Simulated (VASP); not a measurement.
# LiF (I4/mmm) in VASP: single point with r2SCAN

Aim: the single point of LiF with r2SCAN.

All numbers are computed with VASP 6.6.1; they aren't measurements. Logs are shortened: lines on timing, memory, paths and dates and some standing lists are left out, and cuts for length are marked.

**1. The cell of the first run**

The structure is tetragonal, space group I4/mmm (No. 139). The conventional cell has a = 2.848 Å, b = 2.848 Å, c = 4.556 Å, α = 90.00°, β = 90.00°, γ = 90.00°. Within 2.7 Å of Li (site symmetry 4/mmm) lie 6 F at 2.01 to 2.28 Å. F (site symmetry 4/mmm) has 6 Li at 2.01 to 2.28 Å within 2.7 Å.

**2. Single point, r2SCAN (strain +0.1312 x Voigt [1, 0, 0, 0, 0, 0])**

POSCAR

```
LiF
1.0
    0.0000000000      2.0140000000      2.0140000000
    2.2782368000      0.0000000000      2.0140000000
    2.2782368000      2.0140000000      0.0000000000
Li F
1 1
Direct
    0.0000000000      0.0000000000      0.0000000000
    0.5000000000      0.5000000000      0.5000000000
```

INCAR.step1

```
PREC = Accurate
ENCUT = 1490
ISMEAR = 0
SIGMA = 0.05
LREAL = F
LASPH = T
NELM = 120
NBANDS = 12
GGA = PE
ALGO = Normal
EDIFF = 1E-5
LWAVE = T
LCHARG = F
GGA_COMPAT = F
```

INCAR.step2

```
PREC = Accurate
ENCUT = 1490
EDIFF = 1E-6
ISMEAR = 0
SIGMA = 0.05
LREAL = F
LASPH = T
NELM = 120
ALGO = Normal
ISIF = 2
LWAVE = F
LCHARG = F
METAGGA = R2SCAN
LMIXTAU = T
NBANDS = 12
ISTART = 1
GGA_COMPAT = F
```

KPOINTS

```
Automatic mesh
0
Gamma
  10 10 10
```

Potentials or basis: VASP PAW PBE potentials, release 64 (Li_sv, F_h).

Run with:

```bash
$ cat potpaw_PBE.64/Li_sv/POTCAR potpaw_PBE.64/F_h/POTCAR > POTCAR
$ cp INCAR.step1 INCAR
$ mpirun -np 1 vasp_std > vasp.out
$ cp INCAR.step2 INCAR
$ mpirun -np 1 vasp_std > vasp.out
```

OUTCAR:

```text
PREC = Accurate
   ENCUT = 1490
   EDIFF = 1E-6
   ISMEAR = 0
   LREAL = F
   LASPH = T
   NELM = 120
   ISIF = 2
   METAGGA = R2SCAN
   ISTART = 1

 ion  position               nearest neighbor table
   1  0.000  0.000  0.000-   2 2.01   2 2.01   2 2.01   2 2.01
   2  0.500  0.500  0.500-   1 2.01   1 2.01   1 2.01   1 2.01

  LATTYP: Found a body centered tetragonal cell.
 ALAT       =     2.8482261146
 C/A-ratio  =     1.5997583818

  Lattice vectors:

 A1 = (   2.2782368000,   0.0000000000,   2.0140000000)
 A2 = (   2.2782368000,   0.0000000000,  -2.0140000000)
 A3 = (  -2.2782368000,   2.0140000000,   0.0000000000)

Analysis of symmetry for initial positions (statically):
=====================================================================
 Subroutine PRICEL returns:
 Original cell was already a primitive cell.

 Routine SETGRP: Setting up the symmetry group for a
 body centered tetragonal supercell.

 Subroutine GETGRP returns: Found 16 space group operations
 (whereof 16 operations were pure point group operations)
 out of a pool of 16 trial point group operations.

The static configuration has the point symmetry D_4h.

Analysis of symmetry for dynamics (positions and initial velocities):
=====================================================================
 Subroutine PRICEL returns:
 Original cell was already a primitive cell.

 Routine SETGRP: Setting up the symmetry group for a
 body centered tetragonal supercell.

 Subroutine GETGRP returns: Found 16 space group operations
 (whereof 16 operations were pure point group operations)
 out of a pool of 16 trial point group operations.

The dynamic configuration has the point symmetry D_4h.

 Subroutine INISYM returns: Found 16 space group operations
 (whereof 16 operations are pure point group operations),
 and found     1 'primitive' translations

----------------------------------------------------------------------------------------

                                     Primitive cell

  volume of cell :      18.4819

  direct lattice vectors                    reciprocal lattice vectors
     0.000000000  2.014000000  2.014000000    -0.219467968  0.248262165  0.248262165
     2.278236800  0.000000000  2.014000000     0.219467968 -0.248262165  0.248262165
     2.278236800  2.014000000  0.000000000     0.219467968  0.248262165 -0.248262165

  length of vectors
     2.848226115  3.040815502  3.040815502     0.414046367  0.414046367  0.414046367

  position of ions in fractional coordinates (direct lattice)
     0.000000000  0.000000000  0.000000000
     0.500000000  0.500000000  0.500000000

  ion indices of the primitive-cell ions
   primitive index   ion index
                 1           1
                 2           2

----------------------------------------------------------------------------------------

 KPOINTS: Automatic mesh

Automatic generation of k-mesh.
 Grid dimensions read from file:
 generate k-points for:   10   10   10

 Generating k-lattice:

  Cartesian coordinates                     Fractional coordinates (reciprocal lattice)
    -0.021946797  0.024826216  0.024826216     0.100000000  0.000000000  0.000000000
     0.021946797 -0.024826216  0.024826216     0.000000000  0.100000000 -0.000000000
     0.021946797  0.024826216 -0.024826216     0.000000000 -0.000000000  0.100000000

  Length of vectors
     0.041404637  0.041404637  0.041404637

  Shift w.r.t. Gamma in fractional coordinates (k-lattice)
     0.000000000  0.000000000  0.000000000

 Subroutine IBZKPT returns following result:
 ===========================================

 Found    102 irreducible k-points:

 Following reciprocal coordinates:
            Coordinates               Weight
  0.000000  0.000000  0.000000      1.000000
  0.100000 -0.000000 -0.000000      8.000000
  0.200000 -0.000000 -0.000000      8.000000
  0.300000 -0.000000 -0.000000      8.000000
  0.400000 -0.000000 -0.000000      8.000000
  0.500000 -0.000000 -0.000000      4.000000
[... 16 lines left out ...]
  0.300000  0.300000  0.000000      4.000000
  0.400000  0.300000  0.000000     16.000000
 [... further k-points ...]
   k-points           NKPTS =    102   k-points in BZ     NKDIM =    102   number of bands    NBANDS=     12
   number of dos      NEDOS =    301   number of ions     NIONS =      2
   total plane-waves  NPLWV =  57600
   dimension x,y,z NGX =    36 NGY =   40 NGZ =   40
   dimension x,y,z NGXF=    72 NGYF=   80 NGZF=   80
   ions per type =               1   1
   NGX,Y,Z   is equivalent  to a cutoff of  21.01, 21.87, 21.87 a.u.
   NGXF,Y,Z  is equivalent  to a cutoff of  42.03, 43.74, 43.74 a.u.
 SYSTEM =  unknown system
   PREC   = accura    normal or accurate (medium, high low for compatibility)
   ISTART =      1    job   : 0-new  1-cont  2-samecut
   ICHARG =      0    charge: 1-file 2-atom 10-const
   ISPIN  =      1    spin polarized calculation?
   LNONCOLLINEAR =      F non collinear calculations
   LSORBIT =      F    spin-orbit coupling
   LASPH  =      T    aspherical Exc in radial PAW
   ENCUT  = 1490.0 eV 109.51 Ry   10.46 a.u.   8.96  9.57  9.57*2*pi/ulx,y,z
   NELM   =    120;   NELMIN=  2; NELMDL=  0     # of ELM steps
   EDIFF  = 0.1E-05   stopping-criterion for ELM
   LREAL  =      F    real-space projection
[... 7 lines left out ...]
   TEBEG  =    0.0;   TEEND  =   0.0 temperature during run
   PSTRESS=    0.0 pullay stress
   NELECT =      10.0000    total number of electrons
   NUPDOWN=      -1.0000    fix difference up-down
   EMIN   =  10.00;   EMAX   =-10.00  energy-range for DOS
   EFERMI =   0.00;   METHOD = LEGACY
   ISMEAR =     0;   SIGMA  =   0.05  broadening in eV -4-tet -1-fermi 0-gaus
   EFERMI_NEDOS =   21; number of points for ismear=-14 and -15
   IALGO  =     38    algorithm
   IMIX   =      4    mixing-type and parameters
     AMIX     =   0.40;   BMIX     =  1.00
     AMIX_MAG =   1.60;   BMIX_MAG =  1.00
  volume/ion in A,a.u.               =       9.24        62.36
  Fermi-wavevector in a.u.,A,eV,Ry     =   1.334009  2.520912 24.212672  1.779581
  Thomas-Fermi vector in A             =   2.462824
   LORBIT       =      0    0 simple, 1 ext, 2 COOP (PROOUT), +10 PAW based schemes
   METAGGA = R2SCAN    functional components
   LHFCALC =     F    Hartree Fock is set to
   AEXX    =    0.0000 exact exchange contribution
   IVDW    =     0    specifies the selected vdW correction
   LEPSILON=     F    determine dielectric tensor
   LRPA    =     F    only Hartree local field effects (RPA)
 non-spin polarized calculation
 Gauss-broadening in eV      SIGMA  =   0.05
  energy-cutoff  :     1490.00
  volume of cell :       18.48
 maximum number of plane-waves:      2445
   NGX = 17   NGY = 19   NGZ = 19

 number of electron      10.0000000 magnetization

 Free energy of the ion-electron system (eV)
  ---------------------------------------------------
  ext. energy  EPLUGINS =         0.00000000
  ---------------------------------------------------
  free energy    TOTEN  =       -11.81770856 eV

  energy without entropy =      -11.81770856  energy(sigma->0) =      -11.81770856

 E-fermi :  -1.4643     XC(G=0):  -9.8815

 val. band max:       -1.7999508792   @ k =   0.0000   0.0000   0.0000
 cond. band min:       7.2235684709   @ k =   0.0000   0.0000   0.0000
 fundamental gap:      9.0235193500
 Fermi energy:        -1.4642711596

 k-point     1 :       0.0000    0.0000    0.0000
  band No.  band energies     occupation
      1     -44.1536      2.00000
      2     -22.6742      2.00000
      3      -1.9593      2.00000
      4      -1.9593      2.00000
      5      -1.8000      2.00000
      6       7.2236      0.00000
      7      20.7800      0.00000
      8      22.0002      0.00000
      9      22.9242      0.00000
     10      22.9246      0.00000
     11      23.4897      0.00000
     12      23.4912      0.00000

 k-point     2 :       0.1000   -0.0000   -0.0000
  band No.  band energies     occupation
      1     -44.1502      2.00000
      2     -22.6452      2.00000
      3      -2.1692      2.00000
      4      -1.9614      2.00000
      5      -1.8651      2.00000
      6       7.5128      0.00000
      7      19.3274      0.00000
      8      20.5423      0.00000
      9      22.1468      0.00000
     10      23.1146      0.00000
     11      24.0579      0.00000
     12      24.1994      0.00000

 k-point     3 :       0.2000   -0.0000   -0.0000
  band No.  band energies     occupation
      1     -44.1415      2.00000
      2     -22.5678      2.00000
      3      -2.7336      2.00000
      4      -1.9677      2.00000
      5      -1.9665      2.00000
      6       8.1940      0.00000
      7      17.0556      0.00000
      8      18.9827      0.00000
      9      20.8912      0.00000
     10      24.0229      0.00000
     11      25.1326      0.00000
     12      25.2187      0.00000
[... 286 lines left out ...]
 k-point    23 :       0.3000    0.3000    0.0000
  band No.  band energies     occupation
      1     -44.1200      2.00000
      2     -22.3438      2.00000
      3      -3.4565      2.00000
      4      -2.7644      2.00000
      5      -2.2480      2.00000
      6      10.6133      0.00000
      7      16.1008      0.00000
      8      17.4790      0.00000
      9      17.9852      0.00000
     10      19.0933      0.00000
     11      30.6850      0.00000
     12      32.5351      0.00000

 k-point    24 :       0.4000    0.3000    0.0000
  band No.  band energies     occupation
      1     -44.1132      2.00000
      2     -22.2580      2.00000
      3      -3.8220      2.00000
      4      -2.8961      2.00000
      5      -2.3766      2.00000
      6      11.5599      0.00000
      7      14.8307      0.00000
      8      17.3491      0.00000
      9      17.9462      0.00000
     10      19.3372      0.00000
     11      30.8462      0.00000
     12      31.4230      0.00000

 [... further k-points ...]
[... 5 lines left out ...]
  --------------------------------------------------------------------------------------
  -------------------------------------------------------------------------------------
  Total       -1.1290710     -0.8318934     -0.8318934     -0.0000000      0.0000000     -0.0000000
  in kB      -97.8777625    -72.1158100    -72.1158100     -0.0000000      0.0000000     -0.0000000
  external PRESSURE =     -80.7031275 kB  Pullay stress =       0.0000000 kB

 VOLUME and BASIS-vectors are now :
 -----------------------------------------------------------------------------
  energy-cutoff  :     1490.00
  volume of cell :       18.48
      direct lattice vectors                 reciprocal lattice vectors
     0.000000000  2.014000000  2.014000000    -0.219467968  0.248262165  0.248262165
     2.278236800  0.000000000  2.014000000     0.219467968 -0.248262165  0.248262165
     2.278236800  2.014000000  0.000000000     0.219467968  0.248262165 -0.248262165

 POSITION                                       TOTAL-FORCE (eV/Angst)
 -----------------------------------------------------------------------------------
      0.00000      0.00000      0.00000         0.000000      0.000000      0.000000
      2.27824      2.01400      2.01400         0.000000      0.000000     -0.000000
 -----------------------------------------------------------------------------------
    total drift:                                0.000000      0.000000      0.000000

  FREE ENERGIE OF THE ION-ELECTRON SYSTEM (eV)
  ---------------------------------------------------
  free  energy   TOTEN  =       -11.8177085608 eV

  energy  without entropy=      -11.8177085608  energy(sigma->0) =      -11.81770856
```

Run time: 5.4 min. Hardware: 1 thread of Intel Xeon Platinum 8259CL at 2.50GHz (Skylake/Cascade Lake), shared host; peak memory 0.29 GiB.

What came out:

| Item | Value |
| --- | --- |
| Free energy | -11.8177 eV |
| Pressure | -8.1 GPa |
| Band gap on the k mesh | 9.02 eV |

Stress tensor (GPa, compression positive):
```
-9.79  0.00  0.00
 0.00 -7.21  0.00
 0.00  0.00 -7.21
```

Caveat: the cell differs from its parent crystal (strain +0.1312 x Voigt [1, 0, 0, 0, 0, 0]); the cell stands under tension; the PAW data sets were made with another functional, which shifts forces and pressure a little.
